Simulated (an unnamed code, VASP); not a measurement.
LiHF2 in VASP and in the unnamed code

Contents of INCAR:

```
SYSTEM = LiHF2
ALGO     = Normal         ! electronic algorithm
EDIFF    = 1E-6           ! SCF threshold, eV
ENCUT    = 520            ! plane-wave cutoff, eV
GGA      = PS             ! functional
ISIF     = 2              ! what is computed and relaxed
ISMEAR   = 0              ! smearing method
LASPH    = .True.         ! aspherical terms in the spheres
LCHARG   = .True.         ! write CHGCAR
LELF     = .True.         ! ELF
LREAL    = .False.        ! projectors in reciprocal space
LVHAR    = .True.       
LWAVE    = .False.        ! write WAVECAR
NBANDS   = 17             ! bands
NELM     = 100            ! most SCF steps
PREC     = Accurate       ! precision mode
SIGMA    = 0.05           ! smearing width, eV
```

KPOINTS

```
k-points
0
Gamma
  9 9 9
  0 0 0
```

The input POSCAR:

```
LiHF2
1.0
    1.4669835874      0.8469633691      4.3666887241
   -1.4669835874      0.8469633691      4.3666887241
    0.0000000000     -1.6939267382      4.3666887241
Li H F
1 1 2
Direct
    0.0000000000      0.0000000000      0.0000000000
    0.5000000000      0.5000000000      0.5000000000
    0.3942942530      0.4183949583      0.4272164287
    0.5676904930      0.5917911983      0.6006126687
```

Input for the unnamed code:

```yaml
crystal:
  lattice:
    - [1.4669835874, 0.8469633691, 4.3666887241]
    - [-1.4669835874, 0.8469633691, 4.3666887241]
    - [0.0, -1.6939267382, 4.3666887241]
  atoms:
    - { symbol: Li, position: [0.0, 0.0, 0.0] }
    - { symbol: H, position: [0.5, 0.5, 0.5] }
    - { symbol: F, position: [0.394294253, 0.4183949583, 0.4272164287] }
    - { symbol: F, position: [0.567690493, 0.5917911983, 0.6006126687] }
basis:
  ecutwfc: 420
kpoints:
  mp_grid: { grid: [9, 9, 9] }
hamiltonian:
  xc: pbesol
scf:
  occupations: { method: gaussian, width: 0.05 }
output:
  forces: true
  stress: true
  eigenvalues: true
```

Change from the starting cell: all F atoms moved -0.050 Å, as atom 3 along Cartesian [1 1 0].

Alike in both runs: task single point; functional PBEsol; k mesh 9 × 9 × 9; occupations gaussian, width 0.05 eV; no spin polarisation.

```csv
,VASP,unnamed code
version,VASP 6.6.1,unnamed code
potentials or method,"VASP PAW PBE potentials, release 64 (Li_sv, H, F), cutoff 520 eV","scalar-relativistic, plane waves, PAW"
valence electrons in the cell,18,18
```

```csv
,VASP,unnamed code,unnamed code less VASP
gap on the k mesh at the Fermi level (eV),8.26,8.29,+0.026
least direct gap on the mesh (eV),8.43,8.45,+0.025
rms of the force components (eV/Å),0.109,0.103,-0.0067
```

VASP's potentials were made for PBE, not for PBEsol. Atom by atom the forces differ by 0.024 eV/Å (rms over components). With one functional, cell and mesh, what is left measures potentials, basis and numerics.

Noted on VASP's run: the cutoff is short for stress, so the pressure is rough.
